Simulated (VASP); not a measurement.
TiO2, 6 atoms in the cell. It takes space group I4_1/amd (No. 141, tetragonal). The conventional cell has a = 3.593 Å, b = 3.593 Å, c = 11.041 Å, α = 90.00°, β = 90.00°, γ = 90.00°. Within 2.5 Å of Ti (site symmetry -4m2) lie 6 O at 1.90 to 2.15 Å. Within 2.5 Å of O (site symmetry 2mm) lie 3 Ti at 1.90 to 2.15 Å and 2 O at 2.37 Å.  This cell differs from its parent crystal: atoms shifted along a free coordinate, c/a of the conventional cell at fixed volume 3.0733.

```yaml
Program: VASP 6.6.1
Task: single point
Functional: PBE
Potentials_or_basis: VASP PAW PBE potentials, release 64 (Ti_sv, O)
Cutoff: 600 eV
k_mesh: 8 × 8 × 8
Occupations: gaussian, width 0.05 eV
Spin: no spin polarisation
Hubbard_terms: Ti d U = 4.0 eV
Dipole_correction: no
Further_INCAR_settings: ALGO = Normal; EDIFF = 1e-06; NBANDS = 33
```

Potentials or basis: VASP PAW PBE potentials, release 64 (Ti_sv, O).

Launch:

```console
$ cat potpaw_PBE.64/Ti_sv/POTCAR potpaw_PBE.64/O/POTCAR > POTCAR
$ mpirun -np 1 vasp_std > vasp.out
```

Hardware: 1 thread of Oxide Virtual Turin-like Processor (shared host).

Problem. How long does it take, and how much memory?

Solution. It took 5.5 min on 1 thread of Oxide Virtual Turin-like Processor, on a shared host, peak memory 0.39 GiB. Counts: scf iterations 16, k points 59.
